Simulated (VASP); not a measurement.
# LaCuTe2 in VASP: notebook, part 3 of 3

VASP 6.6.1.

### 6 Single point, r2SCAN (uniaxial x strain -2.0%)

The input, POSCAR:

```
LaCuTe2
1.0
    2.1931148760      1.2920361878      6.7495388576
   -2.1931148760      1.2920361878      6.7495388576
    0.0000000000     -2.5840723756      6.7495388576
Cu La Te
1 1 2
Direct
    1.0000000000      0.0000000000      0.0000000000
    0.5000000000      0.5000000000      0.5000000000
    0.2648103425      0.2648103425      0.2545037776
    0.7351896575      0.7351896575      0.7454962224
```

The input, INCAR.step1:

```
SYSTEM = LaCuTe2
ALGO     = Normal         ! electronic algorithm
EDIFF    = 1E-4           ! SCF threshold, eV
ENCUT    = 520            ! plane-wave cutoff, eV
GGA      = PE             ! functional
ISMEAR   = 0              ! smearing method
LASPH    = .True.         ! aspherical terms in the spheres
LCHARG   = .False.        ! write CHGCAR
LREAL    = .False.        ! projectors in reciprocal space
LWAVE    = .True.         ! write WAVECAR
NBANDS   = 25             ! bands
NELM     = 60             ! most SCF steps
PREC     = Accurate       ! precision mode
SIGMA    = 0.01           ! smearing width, eV
```

The input, INCAR.step2:

```
SYSTEM = LaCuTe2
ALGO     = Normal         ! electronic algorithm
EDIFF    = 1E-7           ! SCF threshold, eV
ENCUT    = 520            ! plane-wave cutoff, eV
ISIF     = 2              ! what is computed and relaxed
ISMEAR   = 0              ! smearing method
ISTART   = 1            
LASPH    = .True.         ! aspherical terms in the spheres
LCHARG   = .False.        ! write CHGCAR
LMIXTAU  = .True.       
LREAL    = .False.        ! projectors in reciprocal space
LWAVE    = .False.        ! write WAVECAR
METAGGA  = R2SCAN         ! meta-GGA
NBANDS   = 25             ! bands
NELM     = 60             ! most SCF steps
PREC     = Accurate       ! precision mode
SIGMA    = 0.01           ! smearing width, eV
```

The input, KPOINTS:

```
k-points
0
Gamma
  6 6 6
  0 0 0
```

Potentials or basis: VASP PAW PBE potentials, release 64 (Cu, La, Te).

On the command line:

```sh
cat potpaw_PBE.64/Cu/POTCAR potpaw_PBE.64/La/POTCAR potpaw_PBE.64/Te/POTCAR > POTCAR
cp INCAR.step1 INCAR
mpirun -np 1 vasp_std > vasp.out
cp INCAR.step2 INCAR
mpirun -np 1 vasp_std > vasp.out
```

OUTCAR:

```text
SYSTEM = LaCuTe2
   EDIFF = 1E-7
   ENCUT = 520
   ISIF = 2
   ISMEAR = 0
   ISTART = 1
   LASPH = .True.
   LREAL = .False.
   METAGGA = R2SCAN
   NELM = 60
   PREC = Accurate

 ion  position               nearest neighbor table
   1  0.000  0.000  0.000-   4 2.92   4 2.92   3 2.92   3 2.92   4 2.99   3 2.99
   2  0.500  0.500  0.500-   3 3.20   4 3.20   3 3.20   3 3.20   4 3.20   4 3.20
   3  0.265  0.265  0.255-   1 2.92   1 2.92   1 2.99   2 3.20   2 3.20   2 3.20
   4  0.735  0.735  0.745-   1 2.92   1 2.92   1 2.99   2 3.20   2 3.20   2 3.20

  LATTYP: Found a base centered monoclinic cell.
 ALAT       =     7.7522171268
 B/A-ratio  =     0.5658032638
 C/A-ratio  =     0.9322866970
 COS(beta)  =    -0.3575438054

  Lattice vectors:

 A1 = (   2.1931148760,   3.8761085634,   0.0000000000)
 A2 = (  -2.1931148760,   3.8761085634,   0.0000000000)
 A3 = (   0.0000000000,  -2.5840723756,   6.7495388576)

Analysis of symmetry for initial positions (statically):
=====================================================================
 Subroutine PRICEL returns:
 Original cell was already a primitive cell.

 Routine SETGRP: Setting up the symmetry group for a
 base centered monoclinic supercell.

 Subroutine GETGRP returns: Found  4 space group operations
 (whereof  4 operations were pure point group operations)
 out of a pool of  4 trial point group operations.

The static configuration has the point symmetry C_2h.

Analysis of symmetry for dynamics (positions and initial velocities):
=====================================================================
 Subroutine PRICEL returns:
 Original cell was already a primitive cell.

 Routine SETGRP: Setting up the symmetry group for a
 base centered monoclinic supercell.

 Subroutine GETGRP returns: Found  4 space group operations
 (whereof  4 operations were pure point group operations)
 out of a pool of  4 trial point group operations.

The dynamic configuration has the point symmetry C_2h.

 Subroutine INISYM returns: Found  4 space group operations
 (whereof  4 operations are pure point group operations),
 and found     1 'primitive' translations

----------------------------------------------------------------------------------------

                                     Primitive cell

  volume of cell :     114.7523

  direct lattice vectors                    reciprocal lattice vectors
     2.193114876  1.292036188  6.749538858     0.227986233  0.128995355  0.049386090
    -2.193114876  1.292036188  6.749538858    -0.227986233  0.128995355  0.049386090
     0.000000000 -2.584072376  6.749538858     0.000000000 -0.257990710  0.049386090

  length of vectors
     7.213555653  7.213555653  7.227288899     0.266564270  0.266564270  0.262675070

  position of ions in fractional coordinates (direct lattice)
     0.000000000  0.000000000  0.000000000
     0.500000000  0.500000000  0.500000000
     0.264810342  0.264810342  0.254503778
     0.735189658  0.735189658  0.745496222

  ion indices of the primitive-cell ions
   primitive index   ion index
                 1           1
                 2           2
                 3           3
                 4           4

----------------------------------------------------------------------------------------

[... 25 lines left out ...]
            Coordinates               Weight
  0.000000  0.000000  0.000000      1.000000
  0.166667  0.000000 -0.000000      4.000000
  0.333333  0.000000  0.000000      4.000000
  0.500000  0.000000  0.000000      2.000000
  0.166667  0.166667 -0.000000      2.000000
  0.333333  0.166667  0.000000      4.000000
[... 16 lines left out ...]
 -0.333333  0.166667  0.166667      4.000000
 -0.166667  0.166667  0.166667      4.000000
 [... further k-points ...]
   k-points           NKPTS =     68   k-points in BZ     NKDIM =     68   number of bands    NBANDS=     25
   number of dos      NEDOS =    301   number of ions     NIONS =      4
   total plane-waves  NPLWV = 157464
   dimension x,y,z NGX =    54 NGY =   54 NGZ =   54
   dimension x,y,z NGXF=   108 NGYF=  108 NGZF=  108
   ions per type =               1   1   2
   NGX,Y,Z   is equivalent  to a cutoff of  12.45, 12.45, 12.42 a.u.
   NGXF,Y,Z  is equivalent  to a cutoff of  24.89, 24.89, 24.84 a.u.
 SYSTEM =  LaCuTe2
   PREC   = accura    normal or accurate (medium, high low for compatibility)
   ISTART =      1    job   : 0-new  1-cont  2-samecut
   ICHARG =      0    charge: 1-file 2-atom 10-const
   ISPIN  =      1    spin polarized calculation?
   LNONCOLLINEAR =      F non collinear calculations
   LSORBIT =      F    spin-orbit coupling
   LASPH  =      T    aspherical Exc in radial PAW
   ENCUT  =  520.0 eV  38.22 Ry    6.18 a.u.  13.41 13.41 13.44*2*pi/ulx,y,z
   NELM   =     60;   NELMIN=  2; NELMDL=  0     # of ELM steps
   EDIFF  = 0.1E-06   stopping-criterion for ELM
   LREAL  =      F    real-space projection
   EDIFFG = 0.1E-05   stopping-criterion for IOM
   NSW    =      0    number of steps for IOM
   IBRION =     -1    ionic relax: 0-MD 1-quasi-New 2-CG
   NFREE  =      0    steps in history (QN), initial steepest desc. (CG)
   ISIF   =      2    stress and relaxation
   ISYM   =      2    0-nonsym 1-usesym 2-fastsym
   POTIM  = 0.5000    time-step for ionic-motion
   TEBEG  =    0.0;   TEEND  =   0.0 temperature during run
   PSTRESS=    0.0 pullay stress
   NELECT =      34.0000    total number of electrons
   NUPDOWN=      -1.0000    fix difference up-down
   EMIN   =  10.00;   EMAX   =-10.00  energy-range for DOS
   EFERMI =   0.00;   METHOD = LEGACY
   ISMEAR =     0;   SIGMA  =   0.01  broadening in eV -4-tet -1-fermi 0-gaus
   EFERMI_NEDOS =   21; number of points for ismear=-14 and -15
   IALGO  =     38    algorithm
   IMIX   =      4    mixing-type and parameters
     AMIX     =   0.40;   BMIX     =  1.00
     AMIX_MAG =   1.60;   BMIX_MAG =  1.00
  volume/ion in A,a.u.               =      28.69       193.60
  Fermi-wavevector in a.u.,A,eV,Ry     =   1.091392  2.062431 16.206388  1.191136
  Thomas-Fermi vector in A             =   2.227636
   LORBIT       =      0    0 simple, 1 ext, 2 COOP (PROOUT), +10 PAW based schemes
   METAGGA = R2SCAN    functional components
   LHFCALC =     F    Hartree Fock is set to
   AEXX    =    0.0000 exact exchange contribution
   IVDW    =     0    specifies the selected vdW correction
   LEPSILON=     F    determine dielectric tensor
   LRPA    =     F    only Hartree local field effects (RPA)
 non-spin polarized calculation
 Gauss-broadening in eV      SIGMA  =   0.01
  energy-cutoff  :      520.00
  volume of cell :      114.75
 maximum number of plane-waves:      3105
 NGX is ok and might be reduce to    54
   NGX = 27   NGY = 27   NGZ = 27

 number of electron      34.0000005 magnetization

 Free energy of the ion-electron system (eV)
  ---------------------------------------------------
  ext. energy  EPLUGINS =         0.00000000
  ---------------------------------------------------
  free energy    TOTEN  =       -95.19289476 eV

  energy without entropy =      -95.19289476  energy(sigma->0) =      -95.19289476

 E-fermi :   6.5445     XC(G=0): -10.1334

 val. band max:        6.4890654553   @ k =   0.5000   0.5000   0.5000
 cond. band min:       7.3510230731   @ k =   0.5000   0.5000  -0.0000
 fundamental gap:      0.8619576178
 Fermi energy:         6.5445208754

 k-point     1 :       0.0000    0.0000    0.0000
  band No.  band energies     occupation
      1     -27.3950      2.00000
      2     -10.8933      2.00000
      3     -10.5834      2.00000
      4     -10.5805      2.00000
      5      -5.3657      2.00000
      6      -3.8144      2.00000
[... 661 lines left out ...]
     24       9.0650      0.00000
     25       9.3024      0.00000

 [... further k-points ...]

------------------------ aborting loop because EDIFF is reached ----------------------------------------

  FORCE on cell =-STRESS in cart. coord.  units (eV):
  Direction    XX          YY          ZZ          XY          YZ          ZX
  --------------------------------------------------------------------------------------
  -------------------------------------------------------------------------------------
  Total        0.9837245      0.6955201      0.5543655      0.0000000     -0.2271714      0.0000000
  in kB       13.7348104      9.7108855      7.7400783      0.0000000     -3.1717782      0.0000000
  external PRESSURE =      10.3952581 kB  Pullay stress =       0.0000000 kB

 VOLUME and BASIS-vectors are now :
 -----------------------------------------------------------------------------
  energy-cutoff  :      520.00
  volume of cell :      114.75
      direct lattice vectors                 reciprocal lattice vectors
     2.193114876  1.292036188  6.749538858     0.227986233  0.128995355  0.049386090
    -2.193114876  1.292036188  6.749538858    -0.227986233  0.128995355  0.049386090
     0.000000000 -2.584072376  6.749538858     0.000000000 -0.257990710  0.049386090

 POSITION                                       TOTAL-FORCE (eV/Angst)
 -----------------------------------------------------------------------------------
      0.00000      0.00000      0.00000        -0.000000      0.000000      0.000000
      0.00000      0.00000     10.12431         0.000000      0.000000      0.000000
      0.00000      0.02663      5.29248        -0.000000     -0.000480     -0.011480
      0.00000     -0.02663     14.95614        -0.000000      0.000480      0.011480
 -----------------------------------------------------------------------------------
    total drift:                                0.000000      0.000000      0.000000

  FREE ENERGIE OF THE ION-ELECTRON SYSTEM (eV)
  ---------------------------------------------------
  free  energy   TOTEN  =       -95.1928947556 eV

  energy  without entropy=      -95.1928947556  energy(sigma->0) =      -95.19289476
```

Run time: 25 min. Hardware: 1 thread of Intel Xeon 6975P-C (Granite Rapids), shared host; peak memory 0.59 GiB.

What came out:

```yaml
Free_energy: -95.1929 eV
Pressure: 1.0 GPa
Largest_force: 0.011 eV/Å
Band_gap_on_the_k_mesh: 0.86 eV (least direct gap 1.38 eV)
```

Forces on the atoms (eV/Å):
```
Cu   0.000  0.000  0.000
La   0.000  0.000  0.000
Te   0.000  0.000 -0.011
Te   0.000  0.000  0.011
```

Stress tensor (GPa, compression positive):
```
 1.37  0.00  0.00
 0.00  0.97 -0.32
 0.00 -0.32  0.77
```

Levels at points of the mesh, in eV from the valence-band top:
```tsv
k point	band 14	band 15	band 16	band 17	band 18	band 19	band 20	band 21
(0.00, 0.00, 0.00)	-0.87	-0.85	-0.85	-0.29	1.98	2.13	2.24	2.24
(0.50, 0.00, 0.00)	-1.50	-1.47	-0.28	-0.08	1.56	2.39	2.41	2.47
(0.50, 0.50, 0.00)	-1.47	-1.46	-0.67	-0.52	0.86	2.01	2.26	2.41
(0.00, 0.00, 0.50)	-1.50	-1.47	-0.33	-0.01	1.51	2.38	2.43	2.45
(0.50, 0.00, 0.50)	-1.47	-1.46	-0.75	-0.49	0.92	1.88	2.26	2.39
(0.50, 0.50, 0.50)	-1.57	-1.38	-0.10	0.00	1.81	2.03	2.18	2.28
```

Caveat: the cell differs from its parent crystal (uniaxial x strain -2.0%); the PAW data sets were made with another functional, which shifts forces and pressure a little; spin-orbit coupling is left out, which moves the levels of the heavy elements.

### 7 Summary

| cell | gap on the mesh (eV) | pressure (GPa) | largest force (eV/Å) |
| --- | --- | --- | --- |
| a = 7.387 Å, angles 34.2°, 4 atoms, atomic positions A | 0.68 | 1.7 | 0.01 |
| a = 7.282 Å, angles 35.4°, 4 atoms, atomic positions B | 0.93 | 0.5 | 0.01 |
| a = 7.227 Å, angles 36.1°, 4 atoms, atomic positions B | 1.02 | 0.0 | 0.01 |
| a = 7.543 Å, angles 34.5°, 4 atoms, atomic positions C | 0.93 | -2.2 | 0.01 |
| a = 7.214, b = 7.214, c = 7.227 Å, angles 35.9, 35.9, 35.4°, 4 atoms, atomic positions D | 0.86 | 1.0 | 0.01 |

Alike in all rows: task single point; level r2SCAN; potentials or basis VASP PAW PBE potentials, release 64 (Cu, La, Te); no spin polarisation; k mesh 6 × 6 × 6; cutoff (eV) 520; smearing gaussian 0.01 eV.

Caveats: the PAW data sets were made with another functional, which shifts forces and pressure a little; spin-orbit coupling is left out, which moves the levels of the heavy elements.

Total energies depend on the potentials used, so only differences within one code and one set of settings carry meaning.
